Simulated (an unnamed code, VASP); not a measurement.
# PbO2: VASP beside the unnamed code

```
Pb O
1.0
    -2.95799    2.95799    4.22311
     2.95799   -2.95799    4.22311
     2.95799    2.95799   -4.22311
Pb O
3 6
Direct
  0.00000 0.00000 0.00000
  0.25000 0.75000 0.50000
  0.75000 0.25000 0.50000
  0.63619 0.96632 0.00000
  0.36381 0.36381 0.33013
  0.50000 0.00000 0.50000
  0.96632 0.63619 0.00000
  0.03368 0.03368 0.66987
  0.00000 0.50000 0.50000
```

Alike in both runs: functional PBE; k mesh 4 × 4 × 4; occupations gaussian, width 0.1 eV; no spin polarisation.

The unnamed code relaxed the structure, and its values are those at the end. VASP's run is a single point on that final structure, the one shown.

```csv
,VASP,unnamed code
version,VASP 6.6.1,unnamed code
potentials or method,"VASP PAW PBE potentials, release 64 (Pb_d, O)","scalar-relativistic, plane waves, PAW"
plane-wave cutoff (eV),520,420
valence electrons in the cell,78,78
```

```csv
,VASP,unnamed code,unnamed code less VASP
gap on the k mesh at the Fermi level (eV),none,none,-
pressure (GPa),0.3,0.1,-0.19
rms of the force components (eV/Å),0.002,0.008,+0.0058
```

A gap of «none» marks a metal or a gap that the smearing closes. With one functional, cell and mesh, what is left measures potentials, basis and numerics.

The k mesh is coarse, so the values compare programs but aren't converged. Spin-orbit coupling is off throughout.

Cost of the runs:

- unnamed code: 86 s of wall time on 1 thread of an Intel Xeon Platinum 8375C (Ice Lake), started by `dft run input.yaml --threads 1 --pin off --max-ram 2560MiB --backend cpu --events-out ev --progress --plain --runs-dir out`.

Each time is that of a single run on a shared host, so it is rough. The unnamed code's time covers its whole relaxation, of 10 steps. The unnamed code was a development build.
